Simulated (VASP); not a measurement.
A run of VASP 6.6.1 is set up as follows.

Contents of INCAR:

```
SYSTEM = NaMoSe
  PREC = Accurate
  ENCUT = 500
  EDIFF = 1E-6
  ISMEAR = 0
  SIGMA = 0.0308
  LREAL = .False.
  LASPH = .True.
  NELM = 120
  ALGO = Normal
  ISIF = 2
  LWAVE = .False.
  LCHARG = .False.
  GGA = PE
  NBANDS = 36
  GGA_COMPAT = .False.
```

Contents of KPOINTS:

```
Automatic mesh
0
Gamma
  9 9 4
  0 0 0
```

The input POSCAR:

```
NaMoSe
1.0
    3.6697480000      0.0000000000      0.0000000000
    0.0000000000      3.6697480000      0.0000000000
    0.0000000000      0.0000000000      8.1549950000
Se Na Mo
2 2 2
Direct
    0.0000000000      0.5000000000      0.6180000000
    0.5000000000      0.0000000000      0.3820000000
    0.0000000000      0.0000000000      0.0000000000
    0.5000000000      0.5000000000      0.0000000000
    0.0000000000      0.5000000000      0.2670000000
    0.5000000000      0.0000000000      0.7330000000
```

Potentials or basis: VASP PAW PBE potentials, release 64 (Se, Na_pv, Mo_sv).

Run with:

```bash
$ cat potpaw_PBE.64/Se/POTCAR potpaw_PBE.64/Na_pv/POTCAR potpaw_PBE.64/Mo_sv/POTCAR > POTCAR
$ mpirun -np 1 vasp_std > vasp.out
```

(1) Estimate the largest force.

(2) Estimate the pressure.

Results:

(1) 3.637 eV/Å.

(2) -0.5 GPa.

Caveat: the stress differs along the axes, from -5 to 8 GPa; forces of over 1 eV/Å act on the atoms, so gaps and moduli don't describe the material at rest.

The PBE single point behind this (6 atoms in its input) needed 4.7 min on one MPI rank of Intel Xeon 8481C. The host was shared with other jobs.
